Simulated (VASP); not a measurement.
# BN (P6_3/mmc) in VASP: a series of runs

BN is run at these levels: PBE; tasks: single point, relaxation of cell and atoms.

Program: VASP 6.6.1. These are calculated values, not measurements. Logs are shortened: lines on timing, memory, paths and dates and some standing lists are left out, and cuts for length are marked.

## 1. The cell of the first run

The structure is hexagonal, space group P6_3/mmc (No. 194). Conventional cell: a = 2.423 Å, b = 2.423 Å, c = 3.911 Å, α = 90.00°, β = 90.00°, γ = 120.00°. Within 2.3 Å of B (site symmetry -3m) lie 6 N at 1.71 Å and 2 B at 1.96 Å. N (site symmetry -6m2) has 6 B at 1.71 Å within 2.3 Å.

## 2. Single point, PBE

INCAR

```
SYSTEM = BN
PREC = Accurate ; ENCUT = 600
EDIFF = 1E-6 ; ISMEAR = 0
SIGMA = 0.01 ; LREAL = .False.
LASPH = .True. ; NELM = 120
ALGO = Normal ; ISIF = 2
LWAVE = .False. ; LCHARG = .False.
GGA = PE ; NBANDS = 16
GGA_COMPAT = .False.
```

KPOINTS

```
regular mesh
0
Gamma
  11 11 6
  0 0 0
```

POSCAR

```
BN
1.0
    2.4229564744      0.0000000000      0.0000000000
   -1.2114782372      2.0983418591      0.0000000000
    0.0000000000      0.0000000000      3.9106190930
B N
2 2
Direct
    0.0000000000      0.0000000000      0.0000000000
    0.0000000000      0.0000000000      0.5000000000
    0.3333333333      0.6666666667      0.2500000000
    0.6666666667      0.3333333333      0.7500000000
```

Potentials or basis: VASP PAW PBE potentials, release 64 (B, N).

On the command line:

```console
> cat potpaw_PBE.64/B/POTCAR potpaw_PBE.64/N/POTCAR > POTCAR
> mpirun -np 1 vasp_std > vasp.out
```

OUTCAR:

```text
SYSTEM = BN
   PREC = Accurate
   ENCUT = 600
   EDIFF = 1E-6
   ISMEAR = 0
   LREAL = .False.
   LASPH = .True.
   NELM = 120
   ISIF = 2
   GGA = PE

 ion  position               nearest neighbor table
   1  0.000  0.000  0.000-   3 1.71   4 1.71   4 1.71   3 1.71   4 1.71   3 1.71   2 1.96   2 1.96

   2  0.000  0.000  0.500-   3 1.71   4 1.71   4 1.71   3 1.71   4 1.71   3 1.71   1 1.96   1 1.96

   3  0.333  0.667  0.250-   1 1.71   2 1.71   1 1.71   2 1.71   1 1.71   2 1.71
   4  0.667  0.333  0.750-   1 1.71   2 1.71   1 1.71   2 1.71   1 1.71   2 1.71

  LATTYP: Found a hexagonal cell.
 ALAT       =     2.4229564744
 C/A-ratio  =     1.6139865220

  Lattice vectors:

 A1 = (   2.4229564744,   0.0000000000,   0.0000000000)
 A2 = (  -1.2114782372,   2.0983418591,   0.0000000000)
 A3 = (   0.0000000000,   0.0000000000,   3.9106190930)

Analysis of symmetry for initial positions (statically):
=====================================================================
 Subroutine PRICEL returns:
 Original cell was already a primitive cell.

 Routine SETGRP: Setting up the symmetry group for a
 hexagonal supercell.

 Subroutine GETGRP returns: Found 24 space group operations
 (whereof 12 operations were pure point group operations)
 out of a pool of 24 trial point group operations.

The static configuration has the point symmetry D_3d.
 The point group associated with its full space group is D_6h.

Analysis of symmetry for dynamics (positions and initial velocities):
=====================================================================
 Subroutine PRICEL returns:
 Original cell was already a primitive cell.

 Routine SETGRP: Setting up the symmetry group for a
 hexagonal supercell.

 Subroutine GETGRP returns: Found 24 space group operations
 (whereof 12 operations were pure point group operations)
 out of a pool of 24 trial point group operations.

The dynamic configuration has the point symmetry D_3d.
 The point group associated with its full space group is D_6h.

 Subroutine INISYM returns: Found 24 space group operations
 (whereof 12 operations are pure point group operations),
 and found     1 'primitive' translations

----------------------------------------------------------------------------------------

                                     Primitive cell

  volume of cell :      19.8823

  direct lattice vectors                    reciprocal lattice vectors
     2.422956474  0.000000000  0.000000000     0.412718929  0.238283384  0.000000000
    -1.211478237  2.098341859  0.000000000     0.000000000  0.476566769  0.000000000
     0.000000000  0.000000000  3.910619093     0.000000000  0.000000000  0.255713987

  length of vectors
     2.422956474  2.422956474  3.910619093     0.476566769  0.476566769  0.255713987

  position of ions in fractional coordinates (direct lattice)
     0.000000000  0.000000000  0.000000000
     0.000000000  0.000000000  0.500000000
     0.333333333  0.666666667  0.250000000
     0.666666667  0.333333333  0.750000000

  ion indices of the primitive-cell ions
   primitive index   ion index
                 1           1
                 2           2
                 3           3
                 4           4

----------------------------------------------------------------------------------------

 KPOINTS: regular mesh

Automatic generation of k-mesh.
 Grid dimensions read from file:
 generate k-points for:   11   11    6

 Generating k-lattice:

  Cartesian coordinates                     Fractional coordinates (reciprocal lattice)
     0.037519903  0.021662126  0.000000000     0.090909091  0.000000000  0.000000000
     0.000000000  0.043324252  0.000000000     0.000000000  0.090909091  0.000000000
     0.000000000  0.000000000  0.042618998     0.000000000  0.000000000  0.166666667

  Length of vectors
     0.043324252  0.043324252  0.042618998

  Shift w.r.t. Gamma in fractional coordinates (k-lattice)
     0.000000000  0.000000000  0.000000000

 Subroutine IBZKPT returns following result:
 ===========================================

 Found     64 irreducible k-points:

 Following reciprocal coordinates:
            Coordinates               Weight
  0.000000  0.000000  0.000000      1.000000
  0.090909 -0.000000  0.000000      6.000000
  0.181818 -0.000000  0.000000      6.000000
  0.272727 -0.000000  0.000000      6.000000
  0.363636 -0.000000  0.000000      6.000000
  0.454545 -0.000000  0.000000      6.000000
[... 16 lines left out ...]
  0.090909  0.090909  0.166667     12.000000
  0.181818  0.090909  0.166667     24.000000
 [... further k-points ...]
   k-points           NKPTS =     64   k-points in BZ     NKDIM =     64   number of bands    NBANDS=     16
   number of dos      NEDOS =    301   number of ions     NIONS =      4
   total plane-waves  NPLWV =  12800
   dimension x,y,z NGX =    20 NGY =   20 NGZ =   32
   dimension x,y,z NGXF=    40 NGYF=   40 NGZF=   64
   ions per type =               2   2
[... 69 lines left out ...]
  band No.  band energies     occupation
      1     -12.1212      2.00000
      2      -6.6650      2.00000
      3      -1.7423      2.00000
      4       9.7767      2.00000
      5       9.7767      2.00000
      6      10.5749      2.00000
[... 8 lines left out ...]
     15      26.9308      0.00000
     16      27.9537      0.00000

 k-point     2 :       0.0909   -0.0000    0.0000
  band No.  band energies     occupation
      1     -11.9056      2.00000
      2      -6.4599      2.00000
      3      -1.5558      2.00000
      4       8.1728      2.00000
      5       8.8471      2.00000
      6      10.2310      2.00000
[... 8 lines left out ...]
     15      26.3095      0.00000
     16      27.9192      0.00000

 k-point     3 :       0.1818   -0.0000    0.0000
  band No.  band energies     occupation
      1     -11.2624      2.00000
      2      -5.8606      2.00000
      3      -1.0029      2.00000
      4       5.3315      2.00000
      5       7.5608      2.00000
      6       8.6367      2.00000
[... 8 lines left out ...]
     15      25.3176      0.00000
     16      26.5569      0.00000

 k-point     4 :       0.2727   -0.0000    0.0000
  band No.  band energies     occupation
      1     -10.2067      2.00000
      2      -4.9448      2.00000
      3      -0.1111      2.00000
      4       2.3952      2.00000
      5       6.3943      2.00000
      6       6.4417      2.00000
[... 8 lines left out ...]
     15      24.3089      0.00000
     16      27.1669      0.00000

 k-point     5 :       0.3636   -0.0000    0.0000
  band No.  band energies     occupation
      1      -8.7823      2.00000
      2      -4.0856      2.00000
      3       0.0877      2.00000
      4       1.0297      2.00000
      5       3.9814      2.00000
      6       5.6406      2.00000
[... 8 lines left out ...]
     15      25.6866      0.00000
     16      28.0258      0.00000

 k-point     6 :       0.4545   -0.0000    0.0000
  band No.  band energies     occupation
      1      -7.1970      2.00000
      2      -4.5618      2.00000
      3      -0.0745      2.00000
      4       1.7372      2.00000
      5       2.0807      2.00000
      6       5.2262      2.00000
[... 8 lines left out ...]
     15      26.6206      0.00000
     16      28.1715      0.00000
[... 267 lines left out ...]
 k-point    21 :       0.3636   -0.0000    0.1667
  band No.  band energies     occupation
      1      -8.5833      2.00000
      2      -4.6472      2.00000
      3      -0.2606      2.00000
      4       2.0572      2.00000
      5       3.7169      2.00000
      6       5.8548      2.00000
[... 8 lines left out ...]
     15      25.3026      0.00000
     16      27.6370      0.00000

 k-point    22 :       0.4545   -0.0000    0.1667
  band No.  band energies     occupation
      1      -7.0072      2.00000
      2      -4.5852      2.00000
      3      -0.8696      2.00000
      4       0.6938      2.00000
      5       3.7946      2.00000
      6       5.4448      2.00000
[... 8 lines left out ...]
     15      26.1182      0.00000
     16      27.8253      0.00000

 k-point    23 :       0.0909    0.0909    0.1667
  band No.  band energies     occupation
      1     -11.2717      2.00000
      2      -6.8944      2.00000
      3      -0.0231      2.00000
      4       6.8981      2.00000
      5       6.9779      2.00000
      6       9.7321      2.00000
[... 8 lines left out ...]
     15      24.6406      0.00000
     16      26.8399      0.00000

 k-point    24 :       0.1818    0.0909    0.1667
  band No.  band energies     occupation
      1     -10.4224      2.00000
      2      -6.1015      2.00000
      3       0.6136      2.00000
      4       4.0943      2.00000
      5       5.5346      2.00000
      6       8.0129      2.00000
[... 8 lines left out ...]
     15      24.2112      0.00000
     16      26.4875      0.00000

 [... further k-points ...]

------------------------ aborting loop because EDIFF is reached ----------------------------------------

  FORCE on cell =-STRESS in cart. coord.  units (eV):
  Direction    XX          YY          ZZ          XY          YZ          ZX
  --------------------------------------------------------------------------------------
  -------------------------------------------------------------------------------------
  Total        4.9529919      4.9529919      4.9152854      0.0000000      0.0000000      0.0000000
  in kB      399.1267422    399.1267422    396.0882394      0.0000000      0.0000000      0.0000000
  external PRESSURE =     398.1139080 kB  Pullay stress =       0.0000000 kB

 VOLUME and BASIS-vectors are now :
 -----------------------------------------------------------------------------
  energy-cutoff  :      600.00
  volume of cell :       19.88
      direct lattice vectors                 reciprocal lattice vectors
     2.422956474  0.000000000  0.000000000     0.412718929  0.238283384  0.000000000
    -1.211478237  2.098341859  0.000000000     0.000000000  0.476566769  0.000000000
     0.000000000  0.000000000  3.910619093     0.000000000  0.000000000  0.255713987

 POSITION                                       TOTAL-FORCE (eV/Angst)
 -----------------------------------------------------------------------------------
      0.00000      0.00000      0.00000        -0.000000      0.000000      0.000000
      0.00000      0.00000      1.95531        -0.000000      0.000000      0.000000
     -0.00000      1.39889      0.97765         0.000000      0.000000     -0.000000
      1.21148      0.69945      2.93296        -0.000000     -0.000000     -0.000000
 -----------------------------------------------------------------------------------
    total drift:                                0.000000     -0.000000      0.000000

  FREE ENERGIE OF THE ION-ELECTRON SYSTEM (eV)
  ---------------------------------------------------
  free  energy   TOTEN  =       -27.6315852074 eV

  energy  without entropy=      -27.6315852074  energy(sigma->0) =      -27.63158521
```

It took 18 s on 1 thread of Intel Xeon 8481C, shared host; peak memory 0.14 GiB.

Results:

- Free energy: -27.6316 eV
- Pressure: 39.8 GPa
- Band gap on the k mesh: 2.13 eV (least direct gap 5.89 eV)

Stress tensor (GPa, compression positive):
```
39.91  0.00  0.00
 0.00 39.91  0.00
 0.00  0.00 39.61
```

Caveat: the cell stands under pressure. A k mesh can miss the band edges.

## 3. Relaxation of cell and atoms, PBE, target pressure 20 GPa, at which the enthalpy is minimised

This run uses another cell than the first one, of 4.67 Å³/atom.

INCAR

```
SYSTEM = BN
PREC = Accurate
ENCUT = 600
EDIFF = 1E-7
ISMEAR = 0
SIGMA = 0.01
LREAL = .False.
LASPH = .True.
NELM = 120
ALGO = Normal
ISIF = 3
LWAVE = .False.
LCHARG = .False.
GGA = PE
IBRION = 2
NSW = 80
EDIFFG = -0.03
PSTRESS = 200.0
GGA_COMPAT = .False.
NELMIN = 4
```

KPOINTS

```
Automatic mesh
0
Gamma
  11 11 6
  0 0 0
```

POSCAR

```
BN
1.0
    2.3800000000      0.0000000000      0.0000000000
   -1.1900000000      2.0611404610      0.0000000000
    0.0000000000      0.0000000000      3.8080000000
B N
2 2
Direct
    0.0000000000      0.0000000000      0.0000000000
    0.0000000000      0.0000000000      0.5000000000
    0.3333333333      0.6666666667      0.2500000000
    0.6666666667      0.3333333333      0.7500000000
```

Potentials or basis: VASP PAW PBE potentials, release 64 (B, N).

On the command line:

```console
> cat potpaw_PBE.64/B/POTCAR potpaw_PBE.64/N/POTCAR > POTCAR
> mpirun -np 1 vasp_std > vasp.out
```

Wall time 80 s (1 thread of Intel Xeon (Emerald Rapids), shared host); peak memory 0.14 GiB.

It converged, with:

- Free energy: -27.7854 eV
- Relaxed volume: 5.19 Å³/atom
- Relaxed cell: a = 2.459 Å, b = 2.459 Å, c = 3.962 Å, α = 90.00°, β = 90.00°, γ = 120.00°
- Space group after relaxing (to 0.1 Å): P6_3/mmc (No. 194)
- Energy change on relaxing (the run minimises the enthalpy): -148.1 meV/atom
- Ionic steps: 8
- Pressure after relaxing: 19.4 GPa
- Band gap on the k mesh: 1.89 eV (least direct gap 5.62 eV)

Stress tensor (GPa, compression positive):
```
19.49  0.00  0.00
 0.00 19.49  0.00
 0.00  0.00 19.27
```

Step by step:
```csv
step,energy change (eV),largest force (eV/Å),pressure (GPa),volume (Å³)
1,0.0000,0.0000,76.36,18.68
2,-0.5007,0.0000,-24.64,23.48
3,-0.5949,0.0000,18.89,20.77
4,-0.5888,0.0000,19.98,20.72
5,-0.5834,0.0000,20.90,20.68
6,-0.5848,0.0000,20.73,20.69
7,-0.5844,0.0000,20.79,20.68
8,-0.5923,0.0000,19.42,20.75
```

Final structure:
```cif
data_structure
_symmetry_space_group_name_H-M 'P 1'
_symmetry_Int_Tables_number 1
_cell_length_a 2.4588
_cell_length_b 2.4588
_cell_length_c 3.9625
_cell_angle_alpha 90.000
_cell_angle_beta 90.000
_cell_angle_gamma 120.000
_cell_volume 20.75
loop_
_atom_site_label
_atom_site_type_symbol
_atom_site_fract_x
_atom_site_fract_y
_atom_site_fract_z
_atom_site_occupancy
B1 B 0.00000 0.00000 0.00000 1
B2 B 0.00000 0.00000 0.50000 1
N1 N 0.33333 0.66667 0.25000 1
N2 N 0.66667 0.33333 0.75000 1
```

Levels at points of the mesh, in eV from the valence-band top:
```tsv
k point	band 5	band 6	band 7	band 8	band 9	band 10	band 11	band 12
(0.00, 0.00, 0.00)	-1.49	-0.70	-0.70	-0.26	6.22	8.56	8.56	8.88
(0.00, 0.00, 0.50)	-0.98	-0.98	-0.98	-0.98	7.55	7.55	7.97	7.97
```

Caveat: the cell is relaxed towards a set pressure, so the run minimises the enthalpy, not the energy. A k mesh can miss the band edges.

## 4. Relaxation of cell and atoms, PBE

This run uses another cell than the first one, of 4.67 Å³/atom.

INCAR

```
  PREC = Accurate
  ENCUT = 600
  EDIFF = 1E-7
  ISMEAR = 0
  SIGMA = 0.01
  LREAL = F
  LASPH = T
  NELM = 120
  ALGO = Normal
  ISIF = 3
  LWAVE = F
  LCHARG = F
  GGA = PE
  IBRION = 2
  NSW = 80
  EDIFFG = -0.03
  GGA_COMPAT = F
  NELMIN = 4
```

KPOINTS

```
Automatic mesh
0
Gamma
  11 11 6
```

POSCAR is that of step 3.

On the command line:

```console
> cat potpaw_PBE.64/B/POTCAR potpaw_PBE.64/N/POTCAR > POTCAR
> mpirun -np 1 vasp_std > vasp.out
```

It took 84 s on 1 thread of Intel Xeon (Emerald Rapids), shared host; peak memory 0.14 GiB.

Results (log left out):

```yaml
Free_energy: -27.8445 eV
Relaxed_volume: 5.45 Å³/atom
Relaxed_cell: a = 2.501 Å, b = 2.501 Å, c = 4.023 Å, α = 90.00°, β = 90.00°, γ = 120.00°
Space_group_after_relaxing_to_0.1_Å: P6_3/mmc (No. 194)
Energy_gained_by_relaxing: 162.8 meV/atom
Ionic_steps: 8
Pressure_after_relaxing: -0.5 GPa
Band_gap_on_the_k_mesh: 1.63 eV (least direct gap 5.26 eV)
```

Stress tensor (GPa, compression positive):
```
-0.46  0.00  0.00
 0.00 -0.46  0.00
 0.00  0.00 -0.61
```

Step by step:
| step | energy change (eV) | largest force (eV/Å) | pressure (GPa) | volume (Å³) |
| --- | --- | --- | --- | --- |
| 1 | 0.0000 | 0.0000 | 76.36 | 18.68 |
| 2 | -0.0993 | 0.0000 | -42.46 | 25.36 |
| 3 | -0.6504 | 0.0000 | -1.14 | 21.82 |
| 4 | -0.6507 | 0.0000 | -0.01 | 21.75 |
| 5 | -0.6505 | 0.0000 | 1.10 | 21.69 |
| 6 | -0.6511 | 0.0000 | 0.86 | 21.71 |
| 7 | -0.6513 | 0.0000 | 0.94 | 21.70 |
| 8 | -0.6514 | 0.0000 | -0.51 | 21.79 |

Final structure:
```yaml
crystal:
  lattice:
    - [2.50078, 0.00000, 0.00000]
    - [-1.25039, 2.16574, 0.00000]
    - [0.00000, 0.00000, 4.02305]
  atoms:
    - { symbol: B, position: [0.00000, 0.00000, 0.00000] }
    - { symbol: B, position: [0.00000, 0.00000, 0.50000] }
    - { symbol: N, position: [0.33333, 0.66667, 0.25000] }
    - { symbol: N, position: [0.66667, 0.33333, 0.75000] }
```

Levels at points of the mesh, in eV from the valence-band top:
| k point | band 5 | band 6 | band 7 | band 8 | band 9 | band 10 | band 11 | band 12 |
| --- | --- | --- | --- | --- | --- | --- | --- | --- |
| (0.00, 0.00, 0.00) | -1.43 | -0.66 | -0.66 | -0.22 | 5.71 | 7.91 | 8.26 | 8.26 |
| (0.00, 0.00, 0.50) | -0.94 | -0.94 | -0.94 | -0.94 | 6.95 | 6.95 | 7.73 | 7.73 |

Caveat: the volume moved by over 15 % at a fixed basis, so the end points are rough.

## 5. Overview

| task | cell | gap on the mesh (eV) | pressure (GPa) |
| --- | --- | --- | --- |
| single point | a = 2.423, b = 2.423, c = 3.911 Å, angles 90.0, 90.0, 120.0°, 4 atoms | 2.13 | 39.8 |
| relaxation of cell and atoms | relaxed to 20 GPa from a = 2.380, b = 2.380, c = 3.808 Å, angles 90.0, 90.0, 120.0°, 4 atoms | 1.89 | 19.4 |
| relaxation of cell and atoms | relaxed from a = 2.380, b = 2.380, c = 3.808 Å, angles 90.0, 90.0, 120.0°, 4 atoms | 1.63 | -0.5 |

Alike in all rows: level PBE; potentials or basis VASP PAW PBE potentials, release 64 (B, N); no spin polarisation; k mesh 11 × 11 × 6; cutoff (eV) 600; smearing gaussian 0.01 eV.

Caveats: the cell stands under pressure (at least some runs); the cell is relaxed towards a set pressure, so the run minimises the enthalpy, not the energy (at least some runs); the volume moved by over 15 % at a fixed basis, so the end points are rough (at least some runs).

Absolute energies hang on the potentials; compare differences alone.
